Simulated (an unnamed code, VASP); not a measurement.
# TiTeS4 in VASP and in the unnamed code

```xyz
6
Lattice="0.0000 3.7877 3.7877 3.7877 0.0000 3.7877 3.7877 3.7877 0.0000" Properties=species:S:1:pos:R:3 pbc="T T T"
Ti    5.6816    5.6816    5.6816
Te    0.0000    0.0000    0.0000
S     4.7214    2.8540    4.7214
S     4.7214    4.7214    2.8540
S     2.8540    2.8540    2.8540
S     2.8540    4.7214    4.7214
```

Alike in both runs: functional PBE; k mesh 4 × 4 × 4; occupations gaussian, width 0.1 eV; collinear spin.

The unnamed code relaxed the structure, and its values are those at the end. VASP's run is a single point on that final structure, the one shown.

```csv
,VASP,unnamed code
version,VASP 6.6.1,unnamed code
potentials or method,"VASP PAW PBE potentials, release 64 (Ti_sv, Te, S)","scalar-relativistic, plane waves, PAW"
plane-wave cutoff (eV),520,420
valence electrons in the cell,42,52
```

```tsv
	VASP	unnamed code	unnamed code less VASP
gap on the k mesh at the Fermi level (eV)	none	none	-
pressure (GPa)	-0.3	-0.2	+0.09
rms of the force components (eV/Å)	0.029	0.027	-0.0019
net moment per atom (μB)	0.00	0.00	0.000
```

A gap of «none» marks a metal or a gap that the smearing closes. VASP's potentials hold 42 valence electrons a cell and the unnamed code's 52, so a difference there can come from the potentials and not from the codes. The unnamed code's warnings: seeded moment not kept.

Neither program's run includes spin-orbit coupling.

Time and hardware:

- unnamed code: 55 s of wall time on 1 thread of an Arm Neoverse V1, started by `dft run input.yaml --threads 1 --pin off --max-ram 2560MiB --backend cpu --events-out ev --progress --plain --runs-dir out`.

Each run was timed once on a shared host, so it is rough. The unnamed code's time covers its whole relaxation, of 4 steps. The unnamed code was a development build. These times show the scale of the cost.
